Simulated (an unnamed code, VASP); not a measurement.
# PdSeO in VASP and in the unnamed code

```
Pd O Se
1.0
     3.37910    0.00000    0.00000
    -1.68955    2.92639    0.00000
     0.00000    0.00000   29.35268
Pd O Se
1 1 1
Cartesian
  0.0000 0.0000 9.1476
  0.0000 1.9509 10.0804
  1.6896 0.9755 7.7720
```

Alike in both runs: task single point; functional LDA; k mesh 12 × 12 × 1; no spin polarisation.

|  | VASP | unnamed code |
| --- | --- | --- |
| version | VASP 6.6.1 | unnamed code |
| potentials or method | VASP PAW LDA potentials, release 64 (Pd, O, Se) | plane waves, PAW |
| plane-wave cutoff (eV) | 520 | 420 |
| occupations | gaussian, width 0.01 eV | fixed |
| valence electrons in the cell | 22 | 40 |

The unnamed code gave:

* gap on the k mesh at the Fermi level (eV): 0.35
* rms of the force components (eV/Å): 0.248

Estimate VASP's values.

gap on the k mesh at the Fermi level (eV): 0.34; rms of the force components (eV/Å): 0.230.

LDA's correlation is that of Perdew and Zunger in VASP and of Perdew and Wang (1992) in the unnamed code. Atom by atom the forces differ by 0.023 eV/Å (rms over components). VASP's potentials hold 22 valence electrons a cell and the unnamed code's 40, so a difference there can come from the potentials and not from the codes. The unnamed code's warnings: xc potential rough in thin density.

Run times:

|  | VASP | unnamed code |
| --- | --- | --- |
| wall time | not given | 5.5 s |
| run on | 1 core | 4 threads |
| processor | AMD EPYC 9R45 (Zen 5) | Arm Neoverse V2 |
| launch command | `mpirun -np 1 vasp_std > vasp.out` | `dft run input.yaml --threads 4 --pin off --max-ram 5529MiB --backend cpu --events-out ev --progress --plain --runs-dir out` |

Each time is that of a single run on a shared host, so it is rough. A run may also have computed things that aren't shown. The unnamed code was a development build. These times show the scale of the cost.
